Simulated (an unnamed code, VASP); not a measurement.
**One calculation of TiH2, two programs**

Contents of INCAR:

```
SYSTEM = TiH2
  PREC = Accurate
  ENCUT = 500
  EDIFF = 1E-6
  ISMEAR = 0
  SIGMA = 0.05
  LREAL = .FALSE.
  LASPH = .TRUE.
  NELM = 60
  ALGO = Normal
  ISIF = 2
  LWAVE = .FALSE.
  LCHARG = .FALSE.
```

The input KPOINTS:

```
Automatic mesh
0
G
  12 12 12
  0 0 0
```

The input POSCAR:

```
TiH2
3.1064
   -0.513938964718      0.513938964718      0.686807880505
    0.513938964718     -0.513938964718      0.686807880505
    0.513938964718      0.513938964718     -0.686807880505
Ti H
1 2
Direct
    0.0000000000      0.0000000000      0.0000000000
    0.2500000000      0.7500000000      0.5000000000
    0.7500000000      0.2500000000      0.5000000000
```

The input input.yaml:

```yaml
crystal:
  lattice:
    - [-1.5965, 1.5965, 2.1335]
    - [1.5965, -1.5965, 2.1335]
    - [1.5965, 1.5965, -2.1335]
  atoms:
    - { symbol: Ti, position: [0.0, 0.0, 0.0] }
    - { symbol: H, position: [0.25, 0.75, 0.5] }
    - { symbol: H, position: [0.75, 0.25, 0.5] }
hamiltonian:
  xc: lda
  pseudopotentials: { kind: paw }
kpoints:
  mp_grid: { grid: [12, 12, 12] }
scf:
  occupations: { method: gaussian, width: 0.05 }
output:
  forces: true
  stress: true
  eigenvalues: true
```

Alike in both runs: task single point; functional LDA; k mesh 12 × 12 × 12; occupations gaussian, width 0.05 eV; no spin polarisation.

```csv
,VASP,unnamed code
version,VASP 6.6.1,unnamed code
potentials or method,"VASP PAW LDA potentials, release 64 (Ti, H)",unnamed-code PAW
plane-wave cutoff (eV),500,420
valence electrons in the cell,6,14
```

The unnamed code gave:

* gap on the k mesh at the Fermi level (eV): none
* pressure (GPa): -9.0
* traceless stress, the component that is largest in VASP (GPa): -0.18

**Question.** Which values does VASP return?

**Answer.** gap on the k mesh at the Fermi level (eV): none; pressure (GPa): -8.7; traceless stress, the component that is largest in VASP (GPa): -0.26.

LDA's correlation is that of Perdew and Zunger in VASP and of Perdew and Wang (1992) in the unnamed code. A gap of «none» marks a metal or a gap that the smearing closes. VASP's potentials hold 6 valence electrons a cell and the unnamed code's 14, so a difference there can come from the potentials and not from the codes.

How long it took:

|  | VASP | unnamed code |
| --- | --- | --- |
| wall time | not given | 3.3 s |
| run on | 1 core | 1 thread |
| processor | Intel Xeon Platinum 8488C (Sapphire Rapids) | Intel Xeon at 2.3 GHz |
| launch command | `mpirun -np 1 vasp_std > vasp.out` | `dft run input.yaml --threads 1 --pin off --max-ram 3584MiB --backend cpu --events-out ev --progress --plain --runs-dir out` |

Each time is that of a single run on a shared host, so it is rough. A time includes anything else that the run computed. The unnamed code was a development build. These times show the scale of the cost.
